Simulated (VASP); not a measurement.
# SiO2 (I-42d) in VASP: further runs

SiO2 is run at these levels: r2SCAN; tasks: single point.

Everything below comes from runs of VASP 6.6.1. Logs are shortened: lines on timing, memory, paths and dates and some standing lists are left out, and cuts for length are marked.

## Step 1: The cell of the first run

The structure is tetragonal, space group I-42d (No. 122). Conventional cell: a = 5.222 Å, b = 5.222 Å, c = 6.562 Å, α = 90.00°, β = 90.00°, γ = 90.00°. Si (site symmetry -4) has 4 O at 1.62 Å within 2.2 Å. O (site symmetry 2) has 2 Si at 1.62 Å within 2.2 Å.

## Step 2: Single point, r2SCAN

POSCAR reads:

```
SiO2
1.0
   -2.6109232057      2.6109232057      3.2809118857
    2.6109232057     -2.6109232057      3.2809118857
    2.6109232057      2.6109232057     -3.2809118857
Si O
2 4
Direct
    0.0000000000      0.0000000000      0.0000000000
    0.7500000000      0.2500000000      0.5000000000
    0.9731664815      0.6250000000      0.8481664815
    0.3750000000      0.2231664815      0.3481664815
    0.7768335185      0.1250000000      0.1518335185
    0.8750000000      0.0268335185      0.6518335185
```

INCAR.step1 reads:

```
  PREC = Accurate
  ENCUT = 520
  ISMEAR = 0
  SIGMA = 0.05
  LREAL = False
  LASPH = True
  NELM = 60
  NBANDS = 25
  GGA = PE
  ALGO = Normal
  EDIFF = 1E-4
  LWAVE = True
  LCHARG = False
```

INCAR.step2 reads:

```
  PREC = Accurate
  ENCUT = 520
  EDIFF = 1E-7
  ISMEAR = 0
  SIGMA = 0.05
  LREAL = False
  LASPH = True
  NELM = 60
  ALGO = Normal
  ISIF = 2
  LWAVE = False
  LCHARG = False
  METAGGA = R2SCAN
  LMIXTAU = True
  NBANDS = 25
  ISTART = 1
```

KPOINTS reads:

```
Automatic mesh
0
Gamma
  8 8 8
```

Potentials or basis: VASP PAW PBE potentials, release 64 (Si, O).

Command:

```console
> cat potpaw_PBE.64/Si/POTCAR potpaw_PBE.64/O/POTCAR > POTCAR
> cp INCAR.step1 INCAR
> mpirun -np 1 vasp_std > vasp.out
> cp INCAR.step2 INCAR
> mpirun -np 1 vasp_std > vasp.out
```

OUTCAR:

```text
PREC = Accurate
   ENCUT = 520
   EDIFF = 1E-7
   ISMEAR = 0
   LREAL = False
   LASPH = True
   NELM = 60
   ISIF = 2
   METAGGA = R2SCAN
   ISTART = 1

 ion  position               nearest neighbor table
   1  0.000  0.000  0.000-   3 1.62   4 1.62   5 1.62   6 1.62   2 3.08   2 3.08   2 3.08   2 3.08

   2  0.750  0.250  0.500-   3 1.62   4 1.62   5 1.62   6 1.62   1 3.08   1 3.08   1 3.08   1 3.08

   3  0.973  0.625  0.848-   1 1.62   2 1.62
   4  0.375  0.223  0.348-   1 1.62   2 1.62
   5  0.777  0.125  0.152-   1 1.62   2 1.62
   6  0.875  0.027  0.652-   1 1.62   2 1.62

  LATTYP: Found a body centered tetragonal cell.
 ALAT       =     5.2218464114
 C/A-ratio  =     1.2566098760

  Lattice vectors:

 A1 = (  -2.6109232057,   2.6109232057,   3.2809118857)
 A2 = (   2.6109232057,  -2.6109232057,   3.2809118857)
 A3 = (   2.6109232057,   2.6109232057,  -3.2809118857)

Analysis of symmetry for initial positions (statically):
=====================================================================
 Subroutine PRICEL returns:
 Original cell was already a primitive cell.

 Routine SETGRP: Setting up the symmetry group for a
 body centered tetragonal supercell.

 Subroutine GETGRP returns: Found  8 space group operations
 (whereof  4 operations were pure point group operations)
 out of a pool of 16 trial point group operations.

The static configuration has the point symmetry S_4 .
 The point group associated with its full space group is D_2d.

Analysis of symmetry for dynamics (positions and initial velocities):
=====================================================================
 Subroutine PRICEL returns:
 Original cell was already a primitive cell.

 Routine SETGRP: Setting up the symmetry group for a
 body centered tetragonal supercell.

 Subroutine GETGRP returns: Found  8 space group operations
 (whereof  4 operations were pure point group operations)
 out of a pool of 16 trial point group operations.

The dynamic configuration has the point symmetry S_4 .
 The point group associated with its full space group is D_2d.

 Subroutine INISYM returns: Found  8 space group operations
 (whereof  4 operations are pure point group operations),
 and found     1 'primitive' translations

----------------------------------------------------------------------------------------

                                     Primitive cell

  volume of cell :      89.4629

  direct lattice vectors                    reciprocal lattice vectors
    -2.610923206  2.610923206  3.280911886     0.000000000  0.191503143  0.152396656
     2.610923206 -2.610923206  3.280911886     0.191503143  0.000000000  0.152396656
     2.610923206  2.610923206 -3.280911886     0.191503143  0.191503143  0.000000000

  length of vectors
     4.939455716  4.939455716  4.939455716     0.244741077  0.244741077  0.270826342

  position of ions in fractional coordinates (direct lattice)
     0.000000000  0.000000000  0.000000000
     0.750000000  0.250000000  0.500000000
     0.973166482  0.625000000  0.848166482
     0.375000000  0.223166482  0.348166482
     0.776833518  0.125000000  0.151833518
     0.875000000  0.026833518  0.651833518

  ion indices of the primitive-cell ions
   primitive index   ion index
                 1           1
                 2           2
                 3           3
                 4           4
                 5           5
                 6           6

----------------------------------------------------------------------------------------

 KPOINTS: Automatic mesh

Automatic generation of k-mesh.
 Grid dimensions read from file:
 generate k-points for:    8    8    8

 Generating k-lattice:

  Cartesian coordinates                     Fractional coordinates (reciprocal lattice)
     0.000000000  0.023937893  0.019049582     0.125000000  0.000000000  0.000000000
     0.023937893  0.000000000  0.019049582     0.000000000  0.125000000  0.000000000
     0.023937893  0.023937893  0.000000000     0.000000000  0.000000000  0.125000000

  Length of vectors
     0.030592635  0.030592635  0.033853293

  Shift w.r.t. Gamma in fractional coordinates (k-lattice)
     0.000000000  0.000000000  0.000000000

 Subroutine IBZKPT returns following result:
 ===========================================

 Found     59 irreducible k-points:

 Following reciprocal coordinates:
            Coordinates               Weight
  0.000000  0.000000  0.000000      1.000000
  0.125000  0.000000  0.000000      8.000000
  0.250000  0.000000  0.000000      8.000000
  0.375000  0.000000  0.000000      8.000000
  0.500000  0.000000  0.000000      4.000000
  0.125000  0.125000  0.000000      8.000000
[... 16 lines left out ...]
  0.250000  0.125000  0.125000     16.000000
  0.375000  0.125000  0.125000      8.000000
 [... further k-points ...]
   k-points           NKPTS =     59   k-points in BZ     NKDIM =     59   number of bands    NBANDS=     25
   number of dos      NEDOS =    301   number of ions     NIONS =      6
   total plane-waves  NPLWV =  64000
   dimension x,y,z NGX =    40 NGY =   40 NGZ =   40
   dimension x,y,z NGXF=    80 NGYF=   80 NGZF=   80
   ions per type =               2   4
   NGX,Y,Z   is equivalent  to a cutoff of  13.46, 13.46, 13.46 a.u.
   NGXF,Y,Z  is equivalent  to a cutoff of  26.93, 26.93, 26.93 a.u.
 SYSTEM =  unknown system
   PREC   = accura    normal or accurate (medium, high low for compatibility)
   ISTART =      1    job   : 0-new  1-cont  2-samecut
   ICHARG =      0    charge: 1-file 2-atom 10-const
   ISPIN  =      1    spin polarized calculation?
   LNONCOLLINEAR =      F non collinear calculations
   LSORBIT =      F    spin-orbit coupling
   LASPH  =      T    aspherical Exc in radial PAW
   ENCUT  =  520.0 eV  38.22 Ry    6.18 a.u.   9.18  9.18  9.18*2*pi/ulx,y,z
   NELM   =     60;   NELMIN=  2; NELMDL=  0     # of ELM steps
   EDIFF  = 0.1E-06   stopping-criterion for ELM
   LREAL  =      F    real-space projection
   EDIFFG = 0.1E-05   stopping-criterion for IOM
   NSW    =      0    number of steps for IOM
   IBRION =     -1    ionic relax: 0-MD 1-quasi-New 2-CG
   NFREE  =      0    steps in history (QN), initial steepest desc. (CG)
   ISIF   =      2    stress and relaxation
   ISYM   =      2    0-nonsym 1-usesym 2-fastsym
   POTIM  = 0.5000    time-step for ionic-motion
   TEBEG  =    0.0;   TEEND  =   0.0 temperature during run
   PSTRESS=    0.0 pullay stress
   NELECT =      32.0000    total number of electrons
   NUPDOWN=      -1.0000    fix difference up-down
   EMIN   =  10.00;   EMAX   =-10.00  energy-range for DOS
   EFERMI =   0.00;   METHOD = LEGACY
   ISMEAR =     0;   SIGMA  =   0.05  broadening in eV -4-tet -1-fermi 0-gaus
   EFERMI_NEDOS =   21; number of points for ismear=-14 and -15
   IALGO  =     38    algorithm
   IMIX   =      4    mixing-type and parameters
     AMIX     =   0.40;   BMIX     =  1.00
     AMIX_MAG =   1.60;   BMIX_MAG =  1.00
  volume/ion in A,a.u.               =      14.91       100.62
  Fermi-wavevector in a.u.,A,eV,Ry     =   1.162101  2.196053 18.374381  1.350479
  Thomas-Fermi vector in A             =   2.298666
   LORBIT       =      0    0 simple, 1 ext, 2 COOP (PROOUT), +10 PAW based schemes
   METAGGA = R2SCAN    functional components
   LHFCALC =     F    Hartree Fock is set to
   AEXX    =    0.0000 exact exchange contribution
   IVDW    =     0    specifies the selected vdW correction
   LEPSILON=     F    determine dielectric tensor
   LRPA    =     F    only Hartree local field effects (RPA)
 non-spin polarized calculation
 Gauss-broadening in eV      SIGMA  =   0.05
  energy-cutoff  :      520.00
  volume of cell :       89.46
 maximum number of plane-waves:      2428
 NGX is ok and might be reduce to    40

 number of electron      32.0000006 magnetization

 Free energy of the ion-electron system (eV)
  ---------------------------------------------------
  ext. energy  EPLUGINS =         0.00000000
  ---------------------------------------------------
  free energy    TOTEN  =       -59.33993811 eV

  energy without entropy =      -59.33993811  energy(sigma->0) =      -59.33993811

 E-fermi :  -0.5378     XC(G=0):  -8.6447

 val. band max:       -0.8372756119   @ k =   0.0000   0.0000   0.0000
 cond. band min:       5.5333597963   @ k =   0.0000   0.0000   0.0000
 fundamental gap:      6.3706354082
 Fermi energy:        -0.5377980766

 k-point     1 :       0.0000    0.0000    0.0000
  band No.  band energies     occupation
      1     -20.9553      2.00000
      2     -19.0211      2.00000
      3     -19.0211      2.00000
      4     -18.5992      2.00000
      5      -9.9975      2.00000
      6      -6.5069      2.00000
[... 17 lines left out ...]
     24      13.1451      0.00000
     25      13.3780      0.00000

 k-point     2 :       0.1250    0.0000    0.0000
  band No.  band energies     occupation
      1     -20.9075      2.00000
      2     -19.0659      2.00000
      3     -19.0253      2.00000
      4     -18.6357      2.00000
      5      -9.8795      2.00000
      6      -6.5187      2.00000
[... 17 lines left out ...]
     24      12.9723      0.00000
     25      13.1996      0.00000

 k-point     3 :       0.2500    0.0000    0.0000
  band No.  band energies     occupation
      1     -20.7754      2.00000
      2     -19.2126      2.00000
      3     -19.0354      2.00000
      4     -18.7001      2.00000
      5      -9.5725      2.00000
      6      -6.5899      2.00000
[... 17 lines left out ...]
     24      12.7768      0.00000
     25      13.1475      0.00000

 k-point     4 :       0.3750    0.0000    0.0000
  band No.  band energies     occupation
      1     -20.6045      2.00000
      2     -19.4209      2.00000
      3     -19.0456      2.00000
      4     -18.7392      2.00000
      5      -9.2181      2.00000
      6      -6.7306      2.00000
[... 17 lines left out ...]
     24      12.8828      0.00000
     25      13.2913      0.00000

 k-point     5 :       0.5000    0.0000    0.0000
  band No.  band energies     occupation
      1     -20.5118      2.00000
      2     -19.5332      2.00000
      3     -19.0498      2.00000
      4     -18.7508      2.00000
      5      -9.0489      2.00000
      6      -6.8157      2.00000
[... 17 lines left out ...]
     24      13.1720      0.00000
     25      13.6145      0.00000

 k-point     6 :       0.1250    0.1250    0.0000
  band No.  band energies     occupation
      1     -20.8272      2.00000
      2     -19.1450      2.00000
      3     -19.0179      2.00000
      4     -18.7031      2.00000
      5      -9.6880      2.00000
      6      -6.5765      2.00000
[... 17 lines left out ...]
     24      12.9400      0.00000
     25      13.2172      0.00000
[... 393 lines left out ...]
 k-point    21 :       0.5000    0.5000    0.0000
  band No.  band energies     occupation
      1     -20.0951      2.00000
      2     -20.0951      2.00000
      3     -18.8488      2.00000
      4     -18.8488      2.00000
      5      -8.1481      2.00000
      6      -8.1481      2.00000
[... 17 lines left out ...]
     24      12.1423      0.00000
     25      13.2014      0.00000

 k-point    22 :       0.1250    0.1250    0.1250
  band No.  band energies     occupation
      1     -20.6654      2.00000
      2     -19.4112      2.00000
      3     -18.9825      2.00000
      4     -18.7159      2.00000
      5      -9.3226      2.00000
      6      -6.9504      2.00000
[... 17 lines left out ...]
     24      12.7542      0.00000
     25      12.8919      0.00000

 k-point    23 :       0.2500    0.1250    0.1250
  band No.  band energies     occupation
      1     -20.4959      2.00000
      2     -19.6165      2.00000
      3     -18.9686      2.00000
      4     -18.7597      2.00000
      5      -8.9693      2.00000
      6      -7.1895      2.00000
[... 17 lines left out ...]
     24      12.5573      0.00000
     25      13.3790      0.00000

 k-point    24 :       0.3750    0.1250    0.1250
  band No.  band energies     occupation
      1     -20.3966      2.00000
      2     -19.7303      2.00000
      3     -18.9640      2.00000
      4     -18.7765      2.00000
      5      -8.7817      2.00000
      6      -7.3276      2.00000
[... 17 lines left out ...]
     24      12.4820      0.00000
     25      14.0171      0.00000

 [... further k-points ...]

------------------------ aborting loop because EDIFF is reached ----------------------------------------

  FORCE on cell =-STRESS in cart. coord.  units (eV):
  Direction    XX          YY          ZZ          XY          YZ          ZX
  --------------------------------------------------------------------------------------
  -------------------------------------------------------------------------------------
  Total       -2.6981944     -2.6981944      1.6532429      0.0000000      0.0000000      0.0000000
  in kB      -48.3215731    -48.3215731     29.6076880      0.0000000      0.0000000      0.0000000
  external PRESSURE =     -22.3451527 kB  Pullay stress =       0.0000000 kB

 VOLUME and BASIS-vectors are now :
 -----------------------------------------------------------------------------
  energy-cutoff  :      520.00
  volume of cell :       89.46
      direct lattice vectors                 reciprocal lattice vectors
    -2.610923206  2.610923206  3.280911886     0.000000000  0.191503143  0.152396656
     2.610923206 -2.610923206  3.280911886     0.191503143  0.000000000  0.152396656
     2.610923206  2.610923206 -3.280911886     0.191503143  0.191503143  0.000000000

 POSITION                                       TOTAL-FORCE (eV/Angst)
 -----------------------------------------------------------------------------------
      0.00000      0.00000      0.00000         0.000000      0.000000     -0.000000
      0.00000      2.61092      1.64046         0.000000      0.000000      0.000000
      1.30546      3.12353      2.46068        -0.000000     -0.256192      0.000000
      0.51261      1.30546      0.82023        -0.256192      0.000000      0.000000
     -1.30546      2.09831      2.46068         0.000000      0.256192     -0.000000
     -0.51261      3.91638      0.82023         0.256192      0.000000     -0.000000
 -----------------------------------------------------------------------------------
    total drift:                               -0.000005     -0.000005     -0.000001

  FREE ENERGIE OF THE ION-ELECTRON SYSTEM (eV)
  ---------------------------------------------------
  free  energy   TOTEN  =       -59.3399381086 eV

  energy  without entropy=      -59.3399381086  energy(sigma->0) =      -59.33993811
```

Run time: 7.1 min. Hardware: 1 thread of AMD EPYC 9R45 (Zen 5), shared host; peak memory 0.27 GiB.

What came out:

| Quantity | Value |
| --- | --- |
| Free energy | -59.3399 eV |
| Pressure | -2.2 GPa |
| Largest force | 0.256 eV/Å |
| Band gap on the k mesh | 6.37 eV |

Forces on the atoms (eV/Å):
```
Si   0.000  0.000  0.000
Si   0.000  0.000  0.000
O    0.000 -0.256  0.000
O   -0.256  0.000  0.000
O    0.000  0.256  0.000
O    0.256  0.000  0.000
```

Levels at points of the mesh, in eV from the valence-band top:
```
           k point  band 13  band 14  band 15  band 16  band 17  band 18  band 19  band 20
(0.00, 0.00, 0.00)    -1.42    -0.54     0.00     0.00     6.37     9.26    11.66    11.69
(0.50, 0.00, 0.00)    -1.53    -0.81    -0.36    -0.15     8.75     9.63    10.42    11.04
(0.50, 0.50, 0.00)    -0.94    -0.94    -0.20    -0.20     9.56     9.56    11.03    11.03
(0.50, 0.50, 0.50)    -1.41    -1.41    -0.51    -0.51     9.76     9.76    11.13    11.13
```

Caveat: the stress differs along the axes, from -5 to 3 GPa; the PAW data sets were made with another functional, which shifts forces and pressure a little. A k mesh can miss the band edges.

## Step 3: Single point, r2SCAN

POSCAR: that of step 2 with these lines changed.

```diff
@@ -2,5 +2,5 @@
 1.0
-   -2.6109232057      2.6109232057      3.2809118857
-    2.6109232057     -2.6109232057      3.2809118857
-    2.6109232057      2.6109232057     -3.2809118857
+   -2.3274122980      2.3274122980      4.1289166293
+    2.3274122980     -2.3274122980      4.1289166293
+    2.3274122980      2.3274122980     -4.1289166293
 Si O
```

INCAR.step1 reads:

```
SYSTEM = SiO2
PREC = Accurate
ENCUT = 520
ISMEAR = 0
SIGMA = 0.05
LREAL = .False.
LASPH = .True.
NELM = 100
NBANDS = 25
GGA = PE
ALGO = Normal
EDIFF = 1E-4
LWAVE = .True.
LCHARG = .False.
```

INCAR.step2 reads:

```
SYSTEM = SiO2
PREC = Accurate
ENCUT = 520
EDIFF = 1E-6
ISMEAR = 0
SIGMA = 0.05
LREAL = .False.
LASPH = .True.
NELM = 100
ALGO = Normal
ISIF = 2
LWAVE = .False.
LCHARG = .False.
METAGGA = R2SCAN
LMIXTAU = .True.
NBANDS = 25
ISTART = 1
```

KPOINTS reads:

```
Automatic mesh
0
Gamma
  8 8 8
  0 0 0
```

Potentials or basis: VASP PAW PBE potentials, release 64 (Si, O).

Command:

```console
> cat potpaw_PBE.64/Si/POTCAR potpaw_PBE.64/O/POTCAR > POTCAR
> cp INCAR.step1 INCAR
> mpirun -np 1 vasp_std > vasp.out
> cp INCAR.step2 INCAR
> mpirun -np 1 vasp_std > vasp.out
```

Wall time 5.3 min (1 thread of AMD EPYC 9R45 (Zen 5), shared host); peak memory 0.27 GiB.

The run converged. Its results:

| Quantity | Value |
| --- | --- |
| Free energy | -59.1483 eV |
| Pressure | -2.3 GPa |
| Largest force | 0.197 eV/Å |
| Band gap on the k mesh | 5.99 eV |

Forces in eV/Å, atoms in the order of the input:
```
Si   0.000  0.000  0.000
Si   0.000  0.000  0.000
O    0.000  0.197  0.000
O    0.197  0.000  0.000
O    0.000 -0.197  0.000
O   -0.197  0.000  0.000
```

Stress tensor (GPa, compression positive):
```
  2.55   0.00   0.00
  0.00   2.55   0.00
  0.00   0.00 -12.11
```

Levels at points of the mesh, in eV from the valence-band top:
```
           k point  band 13  band 14  band 15  band 16  band 17  band 18  band 19  band 20
(0.00, 0.00, 0.00)    -1.85    -1.08     0.00     0.00     5.99     9.09    10.71    10.71
(0.50, 0.00, 0.00)    -1.61    -0.95    -0.77    -0.10     8.37     9.04    10.23    10.58
(0.50, 0.50, 0.00)    -1.11    -1.11    -0.60    -0.60     9.41     9.41    10.33    10.33
(0.50, 0.50, 0.50)    -1.68    -1.68    -0.11    -0.11     8.87     8.87    10.68    10.68
```

Caveat: the stress differs along the axes, from -12 to 3 GPa; the PAW data sets were made with another functional, which shifts forces and pressure a little. A k mesh can miss the band edges.

(Part 1 of 2 ends here.)
